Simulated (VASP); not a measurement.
A run of VASP 6.6.1 is set up as follows.

INCAR

```
PREC = Accurate
ENCUT = 500
EDIFF = 1E-6
ISMEAR = -1
SIGMA = 0.08
LREAL = F
LASPH = T
NELM = 120
ALGO = Normal
ISIF = 2
LWAVE = F
LCHARG = T
GGA = PS
LELF = T
LVHAR = T
NBANDS = 12
GGA_COMPAT = F
```

File KPOINTS:

```
Automatic mesh
0
Gamma
  13 13 13
```

Contents of POSCAR:

```
Nb
1.0
    0.0000000000      2.1150000000      2.0727000000
    2.1150000000      0.0000000000      2.0727000000
    2.1150000000      2.1150000000      0.0000000000
Nb
1
Direct
    0.0000000000      0.0000000000      0.0000000000
```

Potentials or basis: VASP PAW PBE potentials, release 64 (Nb_sv).

Launch:

```bash
$ cat potpaw_PBE.64/Nb_sv/POTCAR > POTCAR
$ mpirun -np 1 vasp_std > vasp.out
```

Estimate the pressure.

-3.9 GPa.

Predict the band gap on the k mesh.

zero (an odd number of electrons rules out a gap without spin polarisation).

Stress tensor (GPa, compression positive):
```
-2.01  0.00  0.00
 0.00 -2.01  0.00
 0.00  0.00 -7.75
```

Caveat: the cell differs from its parent crystal (zz strain of -2 %); the stress differs along the axes, from -8 to -2 GPa; the PAW data sets were made with another functional, which shifts forces and pressure a little.

Timing: the PBEsol single point behind this took 31 s of wall time on one MPI rank of Intel Xeon 8481C. The host was shared with other jobs.
